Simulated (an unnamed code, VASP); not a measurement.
**BiS in VASP and in the unnamed code**

Contents of INCAR:

```
SYSTEM = BiS
PREC = Accurate ; ENCUT = 600
EDIFF = 1E-6 ; ISMEAR = 0
SIGMA = 0.1 ; LREAL = .FALSE.
LASPH = .TRUE. ; NELM = 100
ALGO = Normal ; ISIF = 3
LWAVE = .FALSE. ; LCHARG = .FALSE.
GGA = PE ; IBRION = 2
NSW = 80 ; EDIFFG = -0.01
```

The input KPOINTS:

```
Automatic mesh
0
G
  12 12 12
  0 0 0
```

Contents of POSCAR:

```
BiS
1.0
    0.0000000000      2.9757633442      2.9757633442
    2.9757633442      0.0000000000      2.9757633442
    2.9757633442      2.9757633442      0.0000000000
Bi S
1 1
Direct
    0.5000000000      0.5000000000      0.5000000000
    0.0000000000      0.0000000000      0.0000000000
```

Input for the unnamed code:

```yaml
crystal:
  lattice:
    - [0.0, 2.9757633442, 2.9757633442]
    - [2.9757633442, 0.0, 2.9757633442]
    - [2.9757633442, 2.9757633442, 0.0]
  atoms:
    - { symbol: Bi, position: [0.5, 0.5, 0.5] }
    - { symbol: S, position: [0.0, 0.0, 0.0] }
basis:
  ecutwfc: 420
kpoints:
  mp_grid: { grid: [12, 12, 12] }
hamiltonian:
  xc: pbe
scf:
  occupations: { method: gaussian, width: 0.1 }
output:
  forces: true
  stress: true
  eigenvalues: true
relax:
  adjacent_minimum: "off"
  f_tol: 0.01
  max_steps: 60
  cell: { stress_tol: 0.1 }
```

Alike in both runs: task relaxation of cell and atoms; functional PBE; k mesh 12 × 12 × 12; occupations gaussian, width 0.1 eV; no spin polarisation.

|  | VASP | unnamed code |
| --- | --- | --- |
| version | VASP 6.6.1 | unnamed code |
| potentials or method | VASP PAW PBE potentials, release 64 (Bi_d, S), cutoff 600 eV | scalar-relativistic, plane waves, PAW |
| valence electrons in the cell | 21 | 21 |

The unnamed code gave:

| Item | Value |
| --- | --- |
| gap on the k mesh at the Fermi level, each at its own relaxed structure (eV) | none |
| relaxed volume (Å³/atom) | 26.35 |
| relaxed cell length with the largest relative difference (Å) | 4.208 |

Q: What did VASP give for the same quantities?

A: gap on the k mesh at the Fermi level, each at its own relaxed structure (eV): none; relaxed volume (Å³/atom): 26.31; relaxed cell length with the largest relative difference (Å): 4.206.

A gap of «none» marks a metal or a gap that the smearing closes.

Neither program's run includes spin-orbit coupling.

Cost of the runs:

- unnamed code: 8 s of wall time on 1 thread (processor not recorded), started by `dft run input.yaml --threads 1 --pin off --max-ram 1331MiB --backend cpu --events-out ev --progress --plain --runs-dir out`.

Each run was timed once on a shared host, so it is rough. The unnamed code's time covers its whole relaxation, of 2 steps. The unnamed code was a development build.
